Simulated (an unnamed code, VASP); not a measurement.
GeSe: VASP beside the unnamed code

```xyz
8
Lattice="11.1939 0.0000 0.0000 0.0000 3.7870 0.0000 0.0000 0.0000 4.6731" Properties=species:S:1:pos:R:3 pbc="T T T"
Ge    1.4357    2.8402    4.1090
Ge    7.0326    2.8402    2.9006
Ge    4.1613    0.9467    1.7725
Ge    9.7583    0.9467    0.5641
Se    9.5122    2.8402    2.2673
Se    3.9153    2.8402    0.0692
Se    7.2787    0.9467    4.6039
Se    1.6817    0.9467    2.4058
```

Alike in both runs: task single point; functional r2SCAN; k mesh 4 × 8 × 6; occupations fermi-dirac, width 0.02 eV; no spin polarisation.

|  | VASP | unnamed code |
| --- | --- | --- |
| version | VASP 6.6.1 | unnamed code |
| potentials or method | VASP PAW PBE potentials, release 64 (Ge_d, Se) | PAW plane waves |
| plane-wave cutoff (eV) | 550 | 500 |
| valence electrons in the cell | 80 | 120 |

|  | VASP | unnamed code | unnamed code less VASP |
| --- | --- | --- | --- |
| gap on the k mesh at the Fermi level (eV) | 1.12 | 1.12 | +0.003 |
| pressure (GPa) | 0.1 | 0.0 | -0.06 |
| rms of the force components (eV/Å) | 0.010 | 0.002 | -0.0076 |

VASP's potentials were made for PBE, not for r2SCAN. Atom by atom the forces differ by 0.010 eV/Å (rms over components). The functional is the same, so the differences come from potentials, cutoffs and numerics. VASP's potentials hold 80 valence electrons a cell and the unnamed code's 120, so a difference there can come from the potentials and not from the codes.

How long it took:

- unnamed code: 95 s of wall time on 2 threads of an Intel Xeon 6975P-C (Granite Rapids), started by `dft run input.yaml --threads 2 --pin off --max-ram 5120MiB --backend cpu --events-out ev --progress --plain --runs-dir out`.

Each run was timed once on a host shared with other jobs, which can slow it. A run may also have computed things that aren't shown. The unnamed code was a development build.
